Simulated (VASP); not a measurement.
CuH2, 6 atoms in the cell. Symmetry: P4bm, No. 100, tetragonal system. Conventional cell: a = 4.341 Å, b = 4.341 Å, c = 3.141 Å, α = 90.00°, β = 90.00°, γ = 90.00°. Cu (site symmetry 4) has 4 H at 1.58 Å within 2.1 Å. Within 2.1 Å of H (site symmetry m) lie 2 Cu at 1.58 Å. The cell was generated, and may not be a known phase.

| Property | Result |
| --- | --- |
| Program | VASP 6.6.1 |
| Task | single point |
| Functional | PBE |
| Potentials or basis | VASP PAW PBE potentials, release 64 (Cu, H) |
| Cutoff | 520 eV |
| k mesh | 4 × 4 × 6 |
| Occupations | gaussian, width 0.1 eV |
| Spin | no spin polarisation |
| Dipole correction | no |
| Further INCAR settings | ALGO = Normal; EDIFF = 1e-06; NBANDS = 22 |

Potentials or basis: VASP PAW PBE potentials, release 64 (Cu, H).

Run with:

```sh
$ cat potpaw_PBE.64/Cu/POTCAR potpaw_PBE.64/H/POTCAR > POTCAR
$ mpirun -np 1 vasp_std > vasp.out
```

Hardware: 1 thread of Intel(R) Xeon(R) 6975P-C (Granite Rapids), on a shared host.

Task: Estimate the wall time of this run.

Result: Run time: 10 s on 1 thread of Intel(R) Xeon(R) 6975P-C (Granite Rapids) (shared host), peak memory 0.17 GiB. Counts: scf iterations 14, k points 24.
